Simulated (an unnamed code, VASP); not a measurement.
# Fe: VASP beside the unnamed code

Contents of POSCAR:

```
Fe
1.0
   -2.8093509569      2.8083034320      1.2007420690
    2.8083034320     -2.8093509569      1.2007420690
    1.4994418958      1.4994418958     -1.2026606127
Fe
2
Direct
    0.9999810409      0.0000189591      1.0000000000
    0.7500189591      0.2499810409      0.5000000000
```

INCAR.step1

```
  PREC = Accurate
  ENCUT = 520
  ISMEAR = -1
  SIGMA = 0.1
  LREAL = F
  LASPH = T
  NELM = 60
  NBANDS = 15
  GGA = PE
  ALGO = Normal
  EDIFF = 1E-4
  LWAVE = T
  LCHARG = F
```

File INCAR.step2:

```
  PREC = Accurate
  ENCUT = 520
  EDIFF = 1E-7
  ISMEAR = -1
  SIGMA = 0.1
  LREAL = F
  LASPH = T
  NELM = 60
  ALGO = Normal
  ISIF = 2
  LWAVE = F
  LCHARG = F
  METAGGA = R2SCAN
  LMIXTAU = T
  NBANDS = 15
  ISTART = 1
```

File KPOINTS:

```
Automatic mesh
0
Gamma
  17 17 17
```

Input for the unnamed code:

```yaml
crystal:
  lattice:
    - [-2.8093509569, 2.808303432, 1.200742069]
    - [2.808303432, -2.8093509569, 1.200742069]
    - [1.4994418958, 1.4994418958, -1.2026606127]
  atoms:
    - { symbol: Fe, position: [0.9999810409, 1.89591e-05, 1.0] }
    - { symbol: Fe, position: [0.7500189591, 0.2499810409, 0.5] }
hamiltonian:
  xc: r2scan
  pseudopotentials:
    kind: paw
    paw:
      Fe: "pseudopotentials/Fe.paw"
basis:
  ecutwfc: 500
  fft_grid_basis: typed
kpoints:
  mp_grid: { grid: [17, 17, 17], shift: [0, 0, 0] }
magnetization:
  spin_polarized: false
scf:
  occupations: { method: fermi_dirac, width: 0.1 }
  lower_state_search: "off"
output:
  stress: true
```

Alike in both runs: task single point; functional r2SCAN; k mesh 17 × 17 × 17; occupations fermi-dirac, width 0.1 eV; no spin polarisation.

|  | VASP | unnamed code |
| --- | --- | --- |
| version | VASP 6.6.1 | unnamed code |
| potentials or method | VASP PAW PBE potentials, release 64 (Fe), cutoff 520 eV | plane waves (500 eV) with PAW, scalar-relativistic |
| valence electrons in the cell | 16 | 32 |

|  | VASP | unnamed code | unnamed code less VASP |
| --- | --- | --- | --- |
| pressure (GPa) | 0.4 | -0.1 | -0.50 |
| traceless stress, the component that is largest in VASP (GPa) | 0.53 | 0.30 | -0.234 |

VASP's potentials were made for PBE, not for r2SCAN. VASP's potentials hold 16 valence electrons a cell and the unnamed code's 32, so a difference there can come from the potentials and not from the codes.

Run times:

|  | VASP | unnamed code |
| --- | --- | --- |
| wall time | not given | 146 s |
| run on | 1 core | 1 thread |
| processor | Intel Xeon 6975P-C (Granite Rapids) | Intel Xeon Platinum 8259CL (Skylake/Cascade Lake) |
| launch command | `mpirun -np 1 vasp_std > vasp.out` | `dft run input.yaml --threads 1 --pin off --max-ram 3584MiB --backend cpu --events-out ev --progress --plain --runs-dir out` |

Each time is that of a single run on a host shared with other jobs, which can slow it. A time includes anything else that the run computed. The unnamed code was a development build. These times show the scale of the cost.
